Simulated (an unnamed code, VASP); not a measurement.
# One calculation of Cu, two programs

```
CELL_PARAMETERS angstrom
-1.44716 1.43374 1.36013
1.44725 -1.43990 1.36668
1.46384 1.45658 -1.36658
ATOMIC_POSITIONS crystal
Cu 0.99823 0.97807 0.02493
```

Change from the starting cell: all atoms moved at random (sigma 0.04 Å), cell strained at random (1 %).

Alike in both runs: task single point; functional r2SCAN; k mesh 14 × 14 × 14; occupations gaussian, width 0.1 eV; no spin polarisation.

|  | VASP | unnamed code |
| --- | --- | --- |
| version | VASP 6.6.1 | unnamed code |
| potentials or method | VASP PAW PBE potentials, release 64 (Cu) | scalar-relativistic, plane waves, PAW |
| plane-wave cutoff (eV) | 520 | 500 |
| valence electrons in the cell | 11 | 19 |

VASP gave:

| Property | Result |
| --- | --- |
| gap on the k mesh at the Fermi level (eV) | none |
| pressure (GPa) | 0.8 |
| traceless stress, the component that is largest in VASP (GPa) | -1.03 |

Question: Estimate the unnamed code's values.

Answer: gap on the k mesh at the Fermi level (eV): none; pressure (GPa): 0.1; traceless stress, the component that is largest in VASP (GPa): -1.05.

VASP's potentials were made for PBE, not for r2SCAN. A gap of «none» marks a metal or a gap that the smearing closes. VASP's potentials hold 11 valence electrons a cell and the unnamed code's 19, so a difference there can come from the potentials and not from the codes.

Cost of the runs:

|  | VASP | unnamed code |
| --- | --- | --- |
| wall time | not given | 11 s |
| run on | 1 core | 1 thread |
| processor | Intel Xeon Platinum 8488C (Sapphire Rapids) | AMD EPYC 9R45 (Zen 5) |
| launch command | `mpirun -np 1 vasp_std > vasp.out` | `dft run input.yaml --threads 1 --pin off --max-ram 2560MiB --backend cpu --events-out ev --progress --plain --runs-dir out` |

Each run was timed once on a host shared with other jobs, which can slow it. A time includes anything else that the run computed. The unnamed code was a development build.
